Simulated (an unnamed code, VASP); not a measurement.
Two plane-wave programs on MoSeS

```
S Mo Se
1.0
     3.20298    0.00000    0.00000
    -1.60149    2.77386    0.00000
     0.00000    0.00000   25.98000
S Mo Se
1 1 1
Direct
  0.66667 0.33333 0.29931
  0.33333 0.66667 0.35789
  0.66667 0.33333 0.42285
```

Alike in both runs: task single point; functional PBEsol; dispersion D3(BJ); k mesh 12 × 12 × 1; occupations gaussian, width 0.04 eV; no spin polarisation.

|  | VASP | unnamed code |
| --- | --- | --- |
| version | VASP 6.6.1 | unnamed code |
| potentials or method | VASP PAW PBE potentials, release 64 (S, Mo_sv, Se) | scalar-relativistic, plane waves, PAW |
| plane-wave cutoff (eV) | 400 | 420 |
| valence electrons in the cell | 26 | 36 |

```tsv
	VASP	unnamed code	unnamed code less VASP
gap on the k mesh at the Fermi level (eV)	1.69	1.69	-0.002
least direct gap on the mesh (eV)	1.69	1.69	-0.002
rms of the force components (eV/Å)	0.066	0.043	-0.0229
```

VASP's potentials were made for PBE, not for PBEsol, and the unnamed code warns of the same on its side. Atom by atom the forces differ by 0.023 eV/Å (rms over components). VASP's potentials hold 26 valence electrons a cell and the unnamed code's 36, so a difference there can come from the potentials and not from the codes.

Run times:

- unnamed code: 10 s of wall time on 2 threads of an AMD EPYC 7R43 (Zen 3), started by `dft run input.yaml --threads 2 --pin off --max-ram 5120MiB --backend cpu --events-out ev --progress --plain --runs-dir out`.

Each time is that of a single run on a host shared with other jobs, which can slow it. A time includes anything else that the run computed. The unnamed code was a development build.
